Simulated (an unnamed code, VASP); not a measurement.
One calculation of Mg2Sn, two programs

INCAR

```
PREC     = Accurate       # precision mode
ENCUT    = 600            # plane-wave cutoff, eV
EDIFF    = 1E-6           # SCF threshold, eV
ISMEAR   = -1             # smearing method
SIGMA    = 0.02           # smearing width, eV
LREAL    = F              # projectors in reciprocal space
LASPH    = T              # aspherical terms in the spheres
NELM     = 200            # most SCF steps
ALGO     = Normal         # electronic algorithm
ISIF     = 2              # what is computed and relaxed
LWAVE    = F              # write WAVECAR
LCHARG   = T              # write CHGCAR
LNONCOLLINEAR= T              # non-collinear magnetism
MAGMOM   = 0 0 0 0 0 0 0 0 0 # initial moments
LORBIT   = 11             # projections on sites
LSORBIT  = T              # spin-orbit coupling
GGA_COMPAT= F            
LORBMOM  = T            
GGA      = PE             # functional
LVHAR    = T            
NBANDS   = 31             # bands
```

Contents of KPOINTS:

```
Automatic mesh
0
Gamma
  6 6 6
```

POSCAR

```
Mg2Sn
1.0
    0.0000000000      3.3799352261      3.3799352261
    3.3799352261      0.0000000000      3.3799352261
    3.3799352261      3.3799352261      0.0000000000
Sn Mg
1 2
Direct
    0.0000000000      0.0000000000      0.0000000000
    0.2500000000      0.2500000000      0.2500000000
    0.7500000000      0.7500000000      0.7500000000
```

Input for the unnamed code:

```yaml
crystal:
  lattice:
    - [0.0, 3.3799352261, 3.3799352261]
    - [3.3799352261, 0.0, 3.3799352261]
    - [3.3799352261, 3.3799352261, 0.0]
  atoms:
    - { symbol: Sn, position: [0.0, 0.0, 0.0] }
    - { symbol: Mg, position: [0.25, 0.25, 0.25] }
    - { symbol: Mg, position: [0.75, 0.75, 0.75] }
kpoints:
  mp_grid: { grid: [6, 6, 6] }
  band_path:
    path:
      - [0.0, 0.0, 0.0]
      - [0.5, 0.0, 0.5]
      - [0.625, 0.25, 0.625]
      - [0.375, 0.375, 0.75]
      - [0.5, 0.5, 0.5]
      - [0.5, 0.25, 0.75]
    npoints: 1
hamiltonian:
  xc: pbe
scf:
  occupations: { method: fermi_dirac, width: 0.02 }
  n_extra_bands: 8
magnetization:
  noncollinear: true
  spin_orbit: true
output:
  forces: true
  stress: true
  eigenvalues: true
```

Alike in both runs: task single point; functional PBE; k mesh 6 × 6 × 6; occupations fermi-dirac, width 0.02 eV; non-collinear spin, spin-orbit coupling.

```csv
,VASP,unnamed code
version,VASP 6.6.1,unnamed code
potentials or method,"VASP PAW PBE potentials, release 64 (Sn_d, Mg)","plane waves, PAW"
plane-wave cutoff (eV),600,420
valence electrons in the cell,18,34
```

```csv
,VASP,unnamed code,unnamed code less VASP
pressure (GPa),0.9,1.0,+0.10
net moment per atom (μB),0.00,0.00,0.000
```

VASP's potentials hold 18 valence electrons a cell and the unnamed code's 34, so a difference there can come from the potentials and not from the codes.

How long it took:

- unnamed code: 12 s of wall time on 2 threads of an Arm Neoverse N1, started by `dft run input.yaml --threads 2 --pin off --max-ram 2211MiB --backend cpu --events-out ev --progress --plain --runs-dir out`.

Each run was timed once on a host shared with other jobs, which can slow it. A run may also have computed things that aren't shown. The unnamed code was a development build. These times show the scale of the cost.
